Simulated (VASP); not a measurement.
W, 1 atom in the cell. Symmetry: I4/mmm, No. 139, tetragonal system. Conventional cell: a = 2.957 Å, b = 2.957 Å, c = 3.938 Å, α = 90.00°, β = 90.00°, γ = 90.00°. Within 4.0 Å of W (site symmetry 4/mmm) lie 14 W at 2.87 to 3.94 Å.  This cell differs from its parent crystal: strain +0.030 along x and y, -0.030 along z.

```yaml
Program: VASP 6.6.1
Task: single point
Functional: PBEsol
Potentials_or_basis: VASP PAW PBE potentials, release 64 (W_sv)
Cutoff: 520 eV
k_mesh: 20 × 20 × 20
Occupations: gaussian, width 0.15 eV
Spin: no spin polarisation
Dipole_correction: no
Further_INCAR_settings: ALGO = Fast; EDIFF = 1e-06; NBANDS = 13
```

Potentials or basis: VASP PAW PBE potentials, release 64 (W_sv).

Run with:

```bash
$ cat potpaw_PBE.64/W_sv/POTCAR > POTCAR
$ mpirun -np 1 vasp_std > vasp.out
```

Hardware: 1 thread of Intel(R) Xeon(R) Platinum 8259CL CPU @ 2.50GHz (Skylake/Cascade Lake), with other jobs on the host.

Problem. Estimate the wall time of this run.

Solution. Wall time 95 s on 1 thread of Intel(R) Xeon(R) Platinum 8259CL CPU @ 2.50GHz (Skylake/Cascade Lake), on a shared host, peak memory 0.25 GiB. Counts: scf iterations 12, k points 641.
